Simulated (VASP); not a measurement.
A run of VASP 6.6.1 is set up as follows.

Contents of INCAR:

```
ALGO = Normal
DIPOL = 0.5 0.5 0.371
EDIFF = 1E-6
ENCUT = 400
GGA = PS
GGA_COMPAT = F
IDIPOL = 3
ISIF = 2
ISMEAR = 0
LASPH = T
LCHARG = T
LDIPOL = T
LELF = T
LREAL = F
LVACPOTAV = T
LVHAR = T
LWAVE = F
NBANDS = 20
NELM = 120
NELMDL = -8
PREC = Accurate
SIGMA = 0.04
```

The input KPOINTS:

```
k-points
0
Gamma
  12 12 1
```

Contents of POSCAR:

```
MoS2
1.0
    3.2045863062      0.0000000000      0.0000000000
   -1.6022931531      2.7752531498      0.0000000000
    0.0000000000      0.0000000000     24.5200000000
S Mo
2 1
Direct
    0.6666666667      0.3333333333      0.3082554476
    0.6666666667      0.3333333333      0.4343359458
    0.3333333333      0.6666666667      0.3712788866
```

Potentials or basis: VASP PAW PBE potentials, release 64 (S, Mo_sv).

Run with:

```sh
$ cat potpaw_PBE.64/S/POTCAR potpaw_PBE.64/Mo_sv/POTCAR > POTCAR
$ mpirun -np 1 vasp_std > vasp.out
```

Question: Estimate the largest force.

Answer: 0.170 eV/Å.

Question: Predict the band gap on the k mesh.

Answer: 1.45 eV (least direct gap 1.59 eV).

Forces in eV/Å, atoms in the order of the input:
```
S    0.000  0.000  0.158
S    0.000  0.000 -0.170
Mo   0.000  0.000  0.012
```

Caveat: the PAW data sets were made with another functional, which shifts forces and pressure a little.

The PBEsol single point behind this (3 atoms in its input) took 2.8 min of wall time on one MPI rank of Intel Xeon 8259CL. The host was shared with other jobs.
